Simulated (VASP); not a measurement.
# AlN: single point with PBE

The system is AlN.

```xyz
2
Lattice="0.0000 2.0353 2.0353 2.0353 0.0000 2.0353 2.0353 2.0353 0.0000" Properties=species:S:1:pos:R:3 pbc="T T T"
Al    0.0000    0.0000    0.0000
N     2.0353    2.0353    2.0353
```

The cell was generated, and may not be a known phase.

| Item | Value |
| --- | --- |
| Program | VASP 6.6.1 |
| Task | single point |
| Functional | PBE |
| Potentials or basis | VASP PAW PBE potentials, release 64 (Al, N) |
| Cutoff | 520 eV |
| k mesh | 10 × 10 × 10 |
| Occupations | gaussian, width 0.02 eV |
| Spin | no spin polarisation |
| Dipole correction | no |
| Further INCAR settings | ALGO = Normal; EDIFF = 1e-06; NBANDS = 11 |

```
Pressure               : -0.3 GPa
Band gap on the k mesh : 4.41 eV (least direct gap 5.39 eV)
```

Levels at points of the mesh, in eV from the valence-band top:
```tsv
k point	band 1	band 2	band 3	band 4	band 5	band 6	band 7	band 8
(0.00, 0.00, 0.00)	-17.37	0.00	0.00	0.00	5.39	12.10	12.10	12.10
(0.50, 0.00, 0.00)	-14.19	-8.17	-1.04	-1.04	6.01	10.84	10.84	13.00
(0.50, 0.50, 0.00)	-13.24	-7.25	-2.75	-2.75	4.41	5.34	13.80	16.93
```

Wall time 8.8 s on 1 thread of Intel(R) Xeon(R) Platinum 8488C (Sapphire Rapids), on a shared host, peak memory 0.13 GiB.

A k mesh can miss the band edges.
